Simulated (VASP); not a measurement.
A run of VASP 6.6.1 is set up as follows.

File INCAR:

```
SYSTEM = MgO
PREC = Accurate
ENCUT = 600
EDIFF = 1E-6
ISMEAR = 0
SIGMA = 0.02
LREAL = .False.
LASPH = .True.
NELM = 120
ALGO = Normal
ISIF = 2
LWAVE = .False.
LCHARG = .True.
LELF = .True.
LVHAR = .True.
NBANDS = 11
GGA_COMPAT = .False.
```

The input KPOINTS:

```
Automatic mesh
0
Gamma
  9 9 9
  0 0 0
```

POSCAR

```
MgO
1.0
    0.0205396818      2.0696618145      2.0696618145
    2.0696618145      0.0205396818      2.0696618145
    2.0696618145      2.0696618145      0.0205396818
Mg O
1 1
Direct
    0.0000000000      0.0000000000      0.0000000000
    0.5000000000      0.5000000000      0.5000000000
```

Potentials or basis: VASP PAW LDA potentials, release 64 (Mg, O).

Command:

```console
$ cat potpaw_LDA.64/Mg/POTCAR potpaw_LDA.64/O/POTCAR > POTCAR
$ mpirun -np 1 vasp_std > vasp.out
```

(1) Predict the band gap on the k mesh.

(2) Estimate the pressure.

Answers

(1) 5.30 eV.

(2) 3.4 GPa.

Caveat: the cell differs from its parent crystal (strained cell); the cell stands under pressure.

Run time: the LDA single point behind this (2 atoms in its input) took 12 s of wall time on one MPI rank of Intel Xeon 8481C. The host was shared with other jobs, which can slow a run.
